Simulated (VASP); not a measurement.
Set up this calculation in VASP 6.6.1, as the native input.

| Quantity | Value |
| --- | --- |
| Task | relaxation of cell and atoms |
| Functional | r2SCAN |
| Potentials or basis | VASP PAW PBE potentials, release 64 (Hg, Te) |
| Cutoff | 600 eV |
| k mesh | 6 × 6 × 4 |
| Occupations | gaussian, width 0.02 eV |
| Spin | no spin polarisation |
| Dipole correction | no |
| Further INCAR settings | ALGO = Normal; EDIFF = 1e-06; IBRION = 2; EDIFFG = -0.005; NSW = 100; ISIF = 3 |

Crystal: HgTe.

```
Hg Te
1.0
     4.65544    0.00000    0.00000
    -2.32772    4.03173    0.00000
     0.00000    0.00000   10.42319
Hg Te
3 3
Direct
  0.31614 0.31614 0.00000
  0.00000 0.68386 0.66667
  0.68386 0.00000 0.33333
  0.48557 0.48557 0.50000
  0.00000 0.51443 0.16667
  0.51443 0.00000 0.83333
```

The input as run:

POSCAR

```
HgTe
1.0
    4.6554375016      0.0000000000      0.0000000000
   -2.3277187508      4.0317271421      0.0000000000
    0.0000000000      0.0000000000     10.4231886400
Hg Te
3 3
Direct
    0.3161415300      0.3161415300      0.0000000000
    0.0000000000      0.6838584700      0.6666666700
    0.6838584700      0.0000000000      0.3333333300
    0.4855709500      0.4855709500      0.5000000000
    0.0000000000      0.5144290500      0.1666666700
    0.5144290500      0.0000000000      0.8333333300
```

INCAR.step1

```
PREC     = Accurate       # precision mode
ENCUT    = 600            # plane-wave cutoff, eV
ISMEAR   = 0              # smearing method
SIGMA    = 0.02           # smearing width, eV
LREAL    = F              # projectors in reciprocal space
LASPH    = T              # aspherical terms in the spheres
NELM     = 100            # most SCF steps
GGA      = PE             # functional
ALGO     = Normal         # electronic algorithm
EDIFF    = 1E-4           # SCF threshold, eV
LWAVE    = T              # write WAVECAR
LCHARG   = F              # write CHGCAR
LUSENCCL = F
```

INCAR.step2

```
PREC     = Accurate       # precision mode
ENCUT    = 600            # plane-wave cutoff, eV
EDIFF    = 1E-6           # SCF threshold, eV
ISMEAR   = 0              # smearing method
SIGMA    = 0.02           # smearing width, eV
LREAL    = F              # projectors in reciprocal space
LASPH    = T              # aspherical terms in the spheres
NELM     = 100            # most SCF steps
ALGO     = Normal         # electronic algorithm
ISIF     = 3              # what is computed and relaxed
LWAVE    = F              # write WAVECAR
LCHARG   = F              # write CHGCAR
METAGGA  = R2SCAN         # meta-GGA
LMIXTAU  = T            
IBRION   = 2              # ionic algorithm
NSW      = 100            # ionic steps
EDIFFG   = -0.005         # ionic threshold
ISTART   = 1            
LUSENCCL = F
```

KPOINTS

```
Automatic mesh
0
Gamma
  6 6 4
```

Potentials or basis: VASP PAW PBE potentials, release 64 (Hg, Te).

Command:

```console
$ cat potpaw_PBE.64/Hg/POTCAR potpaw_PBE.64/Te/POTCAR > POTCAR
$ cp INCAR.step1 INCAR
$ mpirun -np 1 vasp_std > vasp.out
$ cp INCAR.step2 INCAR
$ mpirun -np 1 vasp_std > vasp.out
```

Results of the run:

* Relaxed volume: 32.63 Å³/atom
* Relaxed cell: a = 4.667 Å, b = 4.667 Å, c = 10.379 Å, α = 90.00°, β = 90.00°, γ = 120.00°
* Space group after relaxing (to 0.1 Å): P3_121 (No. 152)
* Energy gained by relaxing: 0.1 meV/atom
* Ionic steps: 12
* Pressure after relaxing: 0.0 GPa
* Largest force after relaxing: 0.004 eV/Å
* Band gap on the k mesh: 0.86 eV (least direct gap 1.04 eV)

Caveat: the PAW data sets were made with another functional, which shifts forces and pressure a little; spin-orbit coupling is left out, which moves the levels of the heavy elements.

It took 11 min on 1 × NVIDIA H100 80GB with 1 thread of AMD EPYC 7R13 Processor (Zen 3), on a shared host, peak memory 1.4 GiB.
